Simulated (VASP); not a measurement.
Set up this calculation in VASP 6.6.1, as the native input.

```yaml
Task: relaxation of cell and atoms
Functional: PBE
Dispersion: D4
Potentials_or_basis: VASP PAW PBE potentials, release 64 (Ru_pv)
Cutoff: 500 eV
k_mesh: 13 × 13 × 7
Occupations: fermi-dirac, width 0.15 eV
Spin: no spin polarisation
Dipole_correction: no
Further_INCAR_settings: ALGO = Normal; EDIFF = 1e-07; IBRION = 2; EDIFFG = -0.02; NSW = 80; ISIF = 3
```

The structure of Ru lies in POSCAR:

```
Ru
1.0
    2.7058000000      0.0000000000      0.0000000000
   -1.3529000000      2.3432920000      0.0000000000
    0.0000000000      0.0000000000      4.2819000000
Ru
2
Direct
    0.3333333333      0.6666666667      0.2500000000
    0.6666666667      0.3333333333      0.7500000000
```

The input as run:

INCAR

```
SYSTEM = Ru
  ALGO = Normal
  EDIFF = 1E-7
  EDIFFG = -0.02
  ENCUT = 500
  GGA = PE
  GGA_COMPAT = .FALSE.
  IBRION = 2
  ISIF = 3
  ISMEAR = -1
  IVDW = 13
  LASPH = .TRUE.
  LCHARG = .FALSE.
  LREAL = .FALSE.
  LWAVE = .FALSE.
  NELM = 120
  NELMIN = 4
  NSW = 80
  PREC = Accurate
  SIGMA = 0.15
```

KPOINTS

```
k-points
0
G
  13 13 7
  0 0 0
```

Potentials or basis: VASP PAW PBE potentials, release 64 (Ru_pv).

Command:

```console
$ cat potpaw_PBE.64/Ru_pv/POTCAR > POTCAR
$ mpirun -np 1 vasp_std > vasp.out
```

It gave:

```yaml
Relaxed_volume: 13.54 Å³/atom
Relaxed_cell: a = 2.706 Å, b = 2.706 Å, c = 4.271 Å, α = 90.00°, β = 90.00°, γ = 120.00°
Space_group_after_relaxing_to_0.1_Å: P6_3/mmc (No. 194)
Energy_gained_by_relaxing: 0.2 meV/atom
Ionic_steps: 5
Pressure_after_relaxing: 0.0 GPa
Band_gap_on_the_k_mesh: zero (bands 14 and 15 overlap by 3.02 eV)
Dispersion_energy_per_atom: -0.527 eV
```

Wall time 110 s on 1 thread of Intel Xeon 8481C, on a shared host, peak memory 0.16 GiB.
